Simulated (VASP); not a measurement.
# AuCl2F (P6/mmm) in VASP: single point with PBE

Aim: the single point of AuCl2F with PBE.

All numbers are computed with VASP 6.6.1; they aren't measurements. Logs are shortened: lines on timing, memory, paths and dates and some standing lists are left out, and cuts for length are marked.

## (1) The cell of the first run

Symmetry: P6/mmm, No. 191, hexagonal system. Conventional cell: a = 5.021 Å, b = 5.021 Å, c = 4.083 Å, α = 90.00°, β = 90.00°, γ = 120.00°. Within 2.7 Å of Au (site symmetry 6/mmm) lie 2 F at 2.04 Å. Within 3.8 Å of Cl (site symmetry -6m2) lie 3 Cl at 2.90 Å and 3 F at 2.90 Å and 6 Au at 3.55 Å. F (site symmetry 6/mmm) has 2 Au at 2.04 Å within 2.7 Å.

The cell was generated, and may not be a known phase.

## (2) Single point, PBE

File INCAR:

```
PREC     = Accurate       # precision mode
ENCUT    = 600            # plane-wave cutoff, eV
EDIFF    = 1E-6           # SCF threshold, eV
ISMEAR   = 0              # smearing method
SIGMA    = 0.15           # smearing width, eV
LREAL    = F              # projectors in reciprocal space
LASPH    = T              # aspherical terms in the spheres
NELM     = 120            # most SCF steps
ALGO     = Normal         # electronic algorithm
ISIF     = 2              # what is computed and relaxed
LWAVE    = F              # write WAVECAR
LCHARG   = F              # write CHGCAR
GGA      = PE             # functional
NBANDS   = 24             # bands
GGA_COMPAT= F
```

File KPOINTS:

```
Automatic mesh
0
Gamma
  4 4 3
```

File POSCAR:

```
AuCl2F
1.0
    5.0212985517      0.0000000000      0.0000000000
   -2.5106492759      4.3485721058      0.0000000000
    0.0000000000      0.0000000000      4.0834511966
Au Cl F
1 2 1
Direct
    0.0000000000      0.0000000000      0.0000000000
    0.3333333333      0.6666666667      0.5000000000
    0.6666666667      0.3333333333      0.5000000000
    0.0000000000      0.0000000000      0.5000000000
```

Potentials or basis: VASP PAW PBE potentials, release 64 (Au, Cl, F).

On the command line:

```bash
> cat potpaw_PBE.64/Au/POTCAR potpaw_PBE.64/Cl/POTCAR potpaw_PBE.64/F/POTCAR > POTCAR
> mpirun -np 1 vasp_std > vasp.out
```

OUTCAR:

```text
PREC = Accurate
   ENCUT = 600
   EDIFF = 1E-6
   ISMEAR = 0
   LREAL = F
   LASPH = T
   NELM = 120
   ISIF = 2
   GGA = PE

 ion  position               nearest neighbor table
   1  0.000  0.000  0.000-   4 2.04   4 2.04
   2  0.333  0.667  0.500-
   3  0.667  0.333  0.500-
   4  0.000  0.000  0.500-   1 2.04   1 2.04

  LATTYP: Found a hexagonal cell.
 ALAT       =     5.0212985517
 C/A-ratio  =     0.8132261316

  Lattice vectors:

 A1 = (   5.0212985517,   0.0000000000,   0.0000000000)
 A2 = (  -2.5106492759,   4.3485721058,   0.0000000000)
 A3 = (   0.0000000000,   0.0000000000,   4.0834511966)

Analysis of symmetry for initial positions (statically):
=====================================================================
 Subroutine PRICEL returns:
 Original cell was already a primitive cell.

 Routine SETGRP: Setting up the symmetry group for a
 hexagonal supercell.

 Subroutine GETGRP returns: Found 24 space group operations
 (whereof 24 operations were pure point group operations)
 out of a pool of 24 trial point group operations.

The static configuration has the point symmetry D_6h.

Analysis of symmetry for dynamics (positions and initial velocities):
=====================================================================
 Subroutine PRICEL returns:
 Original cell was already a primitive cell.

 Routine SETGRP: Setting up the symmetry group for a
 hexagonal supercell.

 Subroutine GETGRP returns: Found 24 space group operations
 (whereof 24 operations were pure point group operations)
 out of a pool of 24 trial point group operations.

The dynamic configuration has the point symmetry D_6h.

 Subroutine INISYM returns: Found 24 space group operations
 (whereof 24 operations are pure point group operations),
 and found     1 'primitive' translations

----------------------------------------------------------------------------------------

                                     Primitive cell

  volume of cell :      89.1641

  direct lattice vectors                    reciprocal lattice vectors
     5.021298552  0.000000000  0.000000000     0.199151672  0.114980271  0.000000000
    -2.510649276  4.348572106  0.000000000     0.000000000  0.229960542  0.000000000
[... 66 lines left out ...]
   ISPIN  =      1    spin polarized calculation?
   LNONCOLLINEAR =      F non collinear calculations
   LSORBIT =      F    spin-orbit coupling
   LASPH  =      T    aspherical Exc in radial PAW
   ENCUT  =  600.0 eV  44.10 Ry    6.64 a.u.  10.03 10.03  8.16*2*pi/ulx,y,z
   NELM   =    120;   NELMIN=  2; NELMDL= -5     # of ELM steps
   EDIFF  = 0.1E-05   stopping-criterion for ELM
   LREAL  =      F    real-space projection
   EDIFFG = 0.1E-04   stopping-criterion for IOM
   NSW    =      0    number of steps for IOM
   IBRION =     -1    ionic relax: 0-MD 1-quasi-New 2-CG
   NFREE  =      0    steps in history (QN), initial steepest desc. (CG)
   ISIF   =      2    stress and relaxation
   ISYM   =      2    0-nonsym 1-usesym 2-fastsym
   POTIM  = 0.5000    time-step for ionic-motion
   TEBEG  =    0.0;   TEEND  =   0.0 temperature during run
   PSTRESS=    0.0 pullay stress
   NELECT =      32.0000    total number of electrons
   NUPDOWN=      -1.0000    fix difference up-down
   EMIN   =  10.00;   EMAX   =-10.00  energy-range for DOS
   EFERMI =   0.00;   METHOD = LEGACY
   ISMEAR =     0;   SIGMA  =   0.15  broadening in eV -4-tet -1-fermi 0-gaus
   EFERMI_NEDOS =   21; number of points for ismear=-14 and -15
   IALGO  =     38    algorithm
   IMIX   =      4    mixing-type and parameters
     AMIX     =   0.40;   BMIX     =  1.00
     AMIX_MAG =   1.60;   BMIX_MAG =  1.00
  volume/ion in A,a.u.               =      22.29       150.43
  Fermi-wavevector in a.u.,A,eV,Ry     =   1.163398  2.198502 18.415400  1.353494
  Thomas-Fermi vector in A             =   2.299948
   LORBIT       =      0    0 simple, 1 ext, 2 COOP (PROOUT), +10 PAW based schemes
   GGA     = PE    functional components
   LHFCALC =     F    Hartree Fock is set to
   AEXX    =    0.0000 exact exchange contribution
   IVDW    =     0    specifies the selected vdW correction
   LEPSILON=     F    determine dielectric tensor
   LRPA    =     F    only Hartree local field effects (RPA)
 non-spin polarized calculation
 Gauss-broadening in eV      SIGMA  =   0.15
  energy-cutoff  :      600.00
  volume of cell :       89.16
 maximum number of plane-waves:      2996
   NGX = 21   NGY = 21   NGZ = 17

 number of electron      32.0000013 magnetization

 Free energy of the ion-electron system (eV)
  ---------------------------------------------------
  ext. energy  EPLUGINS =         0.00000000
  ---------------------------------------------------
  free energy    TOTEN  =        -7.79206910 eV

  energy without entropy =       -7.71877525  energy(sigma->0) =       -7.75542217

 E-fermi :   0.8190     XC(G=0):  -8.9789

 val. band max:        0.8162898853   @ k =   0.2500  -0.0000   0.3333
 cond. band min:       0.8244095837   @ k =   0.0000   0.0000   0.3333
 fundamental gap:      0.0081196984
 Fermi energy:         0.8189650812

 k-point     1 :       0.0000    0.0000    0.0000
  band No.  band energies     occupation
      1     -21.8933      2.00000
      2     -13.6024      2.00000
      3     -12.1537      2.00000
      4      -4.2215      2.00000
      5      -3.0873      2.00000
      6      -3.0873      2.00000
[... 205 lines left out ...]
     23      12.9742      0.00000
     24      13.3710      0.00000

------------------------ aborting loop because EDIFF is reached ----------------------------------------

  FORCE on cell =-STRESS in cart. coord.  units (eV):
  Direction    XX          YY          ZZ          XY          YZ          ZX
  --------------------------------------------------------------------------------------
  -------------------------------------------------------------------------------------
  Total        0.2018680      0.2018680      0.3950211     -0.0000000      0.0000000      0.0000000
  in kB        3.6273375      3.6273375      7.0980775     -0.0000000      0.0000000      0.0000000
  external PRESSURE =       4.7842509 kB  Pullay stress =       0.0000000 kB

 VOLUME and BASIS-vectors are now :
 -----------------------------------------------------------------------------
  energy-cutoff  :      600.00
  volume of cell :       89.16
      direct lattice vectors                 reciprocal lattice vectors
     5.021298552  0.000000000  0.000000000     0.199151672  0.114980271  0.000000000
    -2.510649276  4.348572106  0.000000000     0.000000000  0.229960542  0.000000000
     0.000000000  0.000000000  4.083451197     0.000000000  0.000000000  0.244890891

 POSITION                                       TOTAL-FORCE (eV/Angst)
 -----------------------------------------------------------------------------------
      0.00000      0.00000      0.00000        -0.000000      0.000000      0.000000
     -0.00000      2.89905      2.04173        -0.000000      0.000000      0.000000
      2.51065      1.44952      2.04173         0.000000     -0.000000      0.000000
      0.00000      0.00000      2.04173        -0.000000      0.000000      0.000000
 -----------------------------------------------------------------------------------
    total drift:                                0.000000      0.000000      0.000000

  FREE ENERGIE OF THE ION-ELECTRON SYSTEM (eV)
  ---------------------------------------------------
  free  energy   TOTEN  =        -7.7920690985 eV

  energy  without entropy=       -7.7187752496  energy(sigma->0) =       -7.75542217
```

OSZICAR:

```text
N       E                     dE             d eps       ncg     rms          rms(c)
DAV:   1     0.221157788554E+03    0.22116E+03   -0.16576E+04   384   0.133E+03
DAV:   2     0.352822960562E+01   -0.21763E+03   -0.20310E+03   480   0.271E+02
DAV:   3    -0.998485552832E+01   -0.13513E+02   -0.13049E+02   480   0.693E+01
DAV:   4    -0.101189628774E+02   -0.13411E+00   -0.13406E+00   480   0.781E+00
DAV:   5    -0.101212569205E+02   -0.22940E-02   -0.22939E-02   496   0.102E+00    0.139E+01
DAV:   6    -0.113182628645E+02   -0.11970E+01   -0.44431E+01   424   0.338E+01    0.213E+01
DAV:   7    -0.872740487505E+01    0.25909E+01   -0.27234E+00   416   0.144E+01    0.989E+00
DAV:   8    -0.778744108200E+01    0.93996E+00   -0.16635E+00   464   0.147E+01    0.210E+00
DAV:   9    -0.781291978640E+01   -0.25479E-01   -0.32243E-01   464   0.346E+00    0.182E+00
DAV:  10    -0.779349349430E+01    0.19426E-01   -0.21907E-02   448   0.145E+00    0.103E+00
DAV:  11    -0.779474979435E+01   -0.12563E-02   -0.64281E-03   448   0.713E-01    0.561E-01
DAV:  12    -0.779262447105E+01    0.21253E-02   -0.43934E-03   448   0.731E-01    0.173E-01
DAV:  13    -0.779210134965E+01    0.52312E-03   -0.79792E-04   448   0.213E-01    0.491E-02
DAV:  14    -0.779207649717E+01    0.24852E-04   -0.89393E-05   464   0.777E-02    0.271E-02
DAV:  15    -0.779207619512E+01    0.30205E-06   -0.13454E-05   448   0.252E-02    0.209E-02
DAV:  16    -0.779207007636E+01    0.61188E-05   -0.28030E-06   368   0.163E-02    0.843E-03
DAV:  17    -0.779206909855E+01    0.97781E-06   -0.34621E-06   424   0.140E-02
   1 F= -.77920691E+01 E0= -.77554222E+01  d E =-.732938E-01
```

It took 33 s on 1 thread of Intel Xeon 8481C, shared host; peak memory 0.24 GiB.

What came out:

| Item | Value |
| --- | --- |
| Free energy | -7.7921 eV |
| Pressure | 0.5 GPa |
| Band gap on the k mesh | zero (bands 16 and 17 overlap by 0.05 eV) |

Stress tensor (GPa, compression positive):
```
0.36 0.00 0.00
0.00 0.36 0.00
0.00 0.00 0.71
```

Caveat: the k points lie up to 0.51 Å⁻¹ apart; spin-orbit coupling is left out, which moves the levels of the heavy elements.
